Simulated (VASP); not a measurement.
Write the native input for VASP 6.6.1 that does the following.

* Task: relaxation of cell and atoms
* Functional: PBE
* Potentials or basis: VASP PAW PBE potentials, release 64 (Co, Pt, O)
* Cutoff: 600 eV
* k mesh: 14 × 14 × 14
* Occupations: gaussian, width 0.05 eV
* Spin: no spin polarisation
* Dipole correction: no
* Further INCAR settings: ALGO = Normal; EDIFF = 1e-06; IBRION = 2; EDIFFG = -0.01; NSW = 80; ISIF = 3

The structure of CoPtO2 lies in POSCAR:

```
CoPtO2
1.0
    1.4122699173      0.8153744169      5.9393891094
   -1.4122699173      0.8153744169      5.9393891094
    0.0000000000     -1.6307488338      5.9393891094
Co Pt O
1 1 2
Direct
    0.5000000000      0.5000000000      0.5000000000
    0.0000000000      0.0000000000      0.0000000000
    0.8877559700      0.8877559700      0.8877559700
    0.1122440300      0.1122440300      0.1122440300
```

These files were run (other wordings do the same):

INCAR

```
PREC = Accurate
ENCUT = 600
EDIFF = 1E-6
ISMEAR = 0
SIGMA = 0.05
LREAL = False
LASPH = True
NELM = 100
ALGO = Normal
ISIF = 3
LWAVE = False
LCHARG = False
GGA = PE
IBRION = 2
NSW = 80
EDIFFG = -0.01
```

KPOINTS

```
regular mesh
0
Gamma
  14 14 14
```

Potentials or basis: VASP PAW PBE potentials, release 64 (Co, Pt, O).

The run is started by

```console
$ cat potpaw_PBE.64/Co/POTCAR potpaw_PBE.64/Pt/POTCAR potpaw_PBE.64/O/POTCAR > POTCAR
$ mpirun -np 1 vasp_std > vasp.out
```

Results of the run:

```yaml
Relaxed_volume: 10.52 Å³/atom
Relaxed_cell: a = 6.198 Å, b = 6.198 Å, c = 6.198 Å, α = 26.60°, β = 26.60°, γ = 26.60°
Space_group_after_relaxing_to_0.1_Å: R-3m (No. 166)
Energy_gained_by_relaxing: 4.9 meV/atom
Ionic_steps: 7
Pressure_after_relaxing: 0.0 GPa
Largest_force_after_relaxing: 0.004 eV/Å
Band_gap_on_the_k_mesh: zero (an odd number of electrons rules out a gap without spin polarisation)
```

Caveat: spin-orbit coupling is left out, which moves the levels of the heavy elements; an odd number of electrons without spin polarisation forces a metal; a magnetic or distorted state may lie lower; the run has no spin polarisation; semilocal functionals often make such compounds metallic where correlation or magnetic order opens a gap, which also shifts bond lengths.

Wall time 28 min on 1 thread of Intel(R) Xeon(R) 6975P-C (Granite Rapids), on a shared host, peak memory 0.64 GiB.
